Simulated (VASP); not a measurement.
Set up this calculation in VASP 6.6.1, as the native input.

```yaml
Task: single point
Functional: PBE
Potentials_or_basis: VASP PAW PBE potentials, release 64 (Na_pv)
Cutoff: 520 eV
k_mesh: 10 × 10 × 10
Occupations: fermi-dirac, width 0.03 eV
Spin: no spin polarisation
Dipole_correction: no
Further_INCAR_settings: ALGO = Normal; EDIFF = 1e-07; NBANDS = 14
```

The structure of Na lies in POSCAR:

```
Na
1.0
    0.0000000000      3.8616559423      3.8616559423
    3.8616559423      0.0000000000      3.8616559423
    3.8616559423      3.8616559423      0.0000000000
Na
2
Direct
    0.0000000000      0.0000000000      0.0000000000
    0.2500000000      0.2500000000      0.2500000000
```

This isn't the form of Na at room conditions, which is bcc.

These files were run (other wordings do the same):

INCAR

```
SYSTEM = Na
  ALGO = Normal
  EDIFF = 1E-7
  ENCUT = 520
  GGA = PE
  ISIF = 2
  ISMEAR = -1
  LASPH = .TRUE.
  LCHARG = .FALSE.
  LREAL = .FALSE.
  LWAVE = .FALSE.
  NBANDS = 14
  NELM = 80
  PREC = Accurate
  SIGMA = 0.03
```

KPOINTS

```
k-points
0
G
  10 10 10
  0 0 0
```

Potentials or basis: VASP PAW PBE potentials, release 64 (Na_pv).

Command:

```sh
$ cat potpaw_PBE.64/Na_pv/POTCAR > POTCAR
$ mpirun -np 1 vasp_std > vasp.out
```

It gave:

The pressure is -0.1 GPa and the band gap on the k mesh is zero (bands 7 and 8 overlap by 0.57 eV).

Run time: 34 s on 1 thread of Intel Xeon 8481C (shared host), peak memory 0.27 GiB.
